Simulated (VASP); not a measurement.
Here is a VASP 6.6.1 calculation.

INCAR

```
SYSTEM = Re
  PREC = Accurate
  ENCUT = 520
  EDIFF = 1E-7
  ISMEAR = -1
  SIGMA = 0.1
  LREAL = .FALSE.
  LASPH = .TRUE.
  NELM = 60
  ALGO = Normal
  ISIF = 2
  LWAVE = .FALSE.
  LCHARG = .TRUE.
  GGA = RP
  LELF = .TRUE.
  LVHAR = .TRUE.
  NBANDS = 14
```

File KPOINTS:

```
regular mesh
0
G
  16 16 8
  0 0 0
```

The input POSCAR:

```
Re
1.0
   -1.9449751507      1.5980710562      1.4256357108
    1.5980710562     -1.9449751507      1.4256357108
    3.6020428743      3.6020428743     -2.0609911954
Re
2
Direct
    0.9583635481      0.0416364519      1.0000000000
    0.7916364519      0.2083635481      0.5000000000
```

Potentials or basis: VASP PAW PBE potentials, release 64 (Re).

Launch:

```console
$ cat potpaw_PBE.64/Re/POTCAR > POTCAR
$ mpirun -np 1 vasp_std > vasp.out
```

Q: What does it give for the pressure?

A: -31.7 GPa.

Q: Predict the band gap on the k mesh.

A: Zero (bands 7 and 8 overlap by 2.66 eV).

Stress tensor (GPa, compression positive):
```
-31.81  -0.36  -0.05
 -0.36 -31.81  -0.05
 -0.05  -0.05 -31.55
```

Caveat: the cell stands under tension; the PAW data sets were made with another functional, which shifts forces and pressure a little; spin-orbit coupling is left out, which moves the levels of the heavy elements.

The RPBE single point behind this (2 atoms in its input) took 4.5 min of wall time on one MPI rank of Intel Xeon Platinum 8488C (Sapphire Rapids). The host was shared with other jobs, which can slow a run.
